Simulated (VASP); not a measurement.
ZrAu:

```xyz
2
Lattice="3.1657 0.0000 0.0000 0.0000 3.1657 0.0000 0.0000 0.0000 3.9175" Properties=species:S:1:pos:R:3 pbc="T T T"
Zr    0.0000    0.0000    0.0000
Au    1.5828    1.5828    1.9588
```

```yaml
Program: VASP 6.6.1
Task: relaxation of cell and atoms
Functional: PBEsol
Potentials_or_basis: VASP PAW PBE potentials, release 64 (Zr_sv, Au)
Cutoff: 600 eV
k_mesh: 9 × 9 × 7
Occupations: methfessel-paxton, width 0.1 eV
Spin: no spin polarisation
```

At the start: pressure -4.2 GPa; volume 19.63 Å³/atom.

Task: Where does the relaxation end?

Result: Over 10 steps the energy falls by 21.3 meV/atom and the volume is 18.93 Å³/atom (-3.5 %); space group P4/mmm (No. 123, to 0.1 Å) before and after.

The path:
| step | energy change (eV) | largest force (eV/Å) | pressure (GPa) | volume (Å³) |
| --- | --- | --- | --- | --- |
| 1 | 0.0000 | 0.0000 | -4.25 | 39.26 |
| 2 | 0.0035 | 0.0000 | 7.18 | 36.37 |
| 3 | -0.0242 | 0.0000 | 0.84 | 37.83 |
| 4 | -0.0362 | 0.0000 | 0.36 | 37.87 |
| 5 | -0.0404 | 0.0000 | -0.30 | 37.90 |
| 6 | -0.0426 | 0.0000 | -0.10 | 37.90 |
| 7 | -0.0426 | 0.0000 | -0.11 | 37.90 |
| 8 | -0.0426 | 0.0000 | -0.10 | 37.90 |
| 9 | -0.0426 | 0.0000 | 0.18 | 37.82 |
| 10 | -0.0426 | 0.0000 | 0.02 | 37.87 |

Final structure:
```
Zr Au
1.0
     3.06261    0.00000    0.00000
     0.00000    3.06261    0.00000
     0.00000    0.00000    4.03709
Zr Au
1 1
Direct
  0.00000 0.00000 0.00000
  0.50000 0.50000 0.50000
```

Caveat: the PAW data sets were made with another functional, which shifts forces and pressure a little.

Time and hardware: the PBEsol cell relaxation behind this (2 atoms in its input) took 3.5 min of wall time on one MPI rank of AMD EPYC 7R13 (Zen 3). Launch command: `mpirun -np 1 vasp_std > vasp.out`. The host was shared with other jobs.
